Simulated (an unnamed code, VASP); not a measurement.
**Two plane-wave programs on PdAu3**

Contents of INCAR:

```
SYSTEM = PdAu3
ALGO = Normal
EDIFF = 1E-7
ENCUT = 520
GGA = CA
ISIF = 2
ISMEAR = -1
LASPH = .TRUE.
LCHARG = .FALSE.
LREAL = .FALSE.
LWAVE = .FALSE.
NBANDS = 30
NELM = 80
PREC = Accurate
SIGMA = 0.1
```

Contents of KPOINTS:

```
k-points
0
G
  5 5 5
  0 0 0
```

File POSCAR:

```
PdAu3
1.0
    4.0710825900      0.0000000000      0.0000000000
    0.0000000000      4.0710825900      0.0000000000
    0.0000000000      0.0000000000      4.0710825900
Pd Au
1 3
Direct
    0.0000000000      0.0000000000      0.0000000000
    0.0000000000      0.5000000000      0.5000000000
    0.5000000000      0.0000000000      0.5000000000
    0.5000000000      0.5000000000      0.0000000000
```

Input for the unnamed code:

```yaml
crystal:
  lattice:
    - [4.07108259, 0.0, 0.0]
    - [0.0, 4.07108259, 0.0]
    - [0.0, 0.0, 4.07108259]
  atoms:
    - { symbol: Pd, position: [0.0, 0.0, 0.0] }
    - { symbol: Au, position: [0.0, 0.5, 0.5] }
    - { symbol: Au, position: [0.5, 0.0, 0.5] }
    - { symbol: Au, position: [0.5, 0.5, 0.0] }
basis:
  ecutwfc: 475.0
kpoints:
  mp_grid:
    grid: [5, 5, 5]
hamiltonian:
  xc: lda
  pseudopotentials:
    kind: paw
    paw:
      folder: soft_1
scf:
  occupations:
    method: fermi_dirac
output:
  forces: true
  stress: true
```

Alike in both runs: task single point; functional LDA; k mesh 5 × 5 × 5; no spin polarisation.

|  | VASP | unnamed code |
| --- | --- | --- |
| version | VASP 6.6.1 | unnamed code |
| potentials or method | VASP PAW LDA potentials, release 64 (Pd, Au), cutoff 520 eV | plane waves, PAW |
| occupations | fermi-dirac, width 0.1 eV | fermi-dirac |
| valence electrons in the cell | 43 | 75 |

|  | VASP | unnamed code | unnamed code less VASP |
| --- | --- | --- | --- |
| pressure (GPa) | -10.0 | -10.4 | -0.44 |

LDA's correlation is that of Perdew and Zunger in VASP and of Perdew and Wang (1992) in the unnamed code. VASP's potentials hold 43 valence electrons a cell and the unnamed code's 75, so a difference there can come from the potentials and not from the codes.

Neither program's run includes spin-orbit coupling.

Run times:

|  | unnamed code | VASP |
| --- | --- | --- |
| wall time | 2.2 s | not given |
| run on | 1 thread | 1 core |
| processor | Intel Xeon at 2.3 GHz | AMD EPYC 7R43 (Zen 3) |
| launch command | not recorded | `mpirun -np 1 vasp_std > vasp.out` |

Each run was timed once on a shared host, so it is rough. A run may also have computed things that aren't shown. The unnamed code was a development build. These times show the scale of the cost.
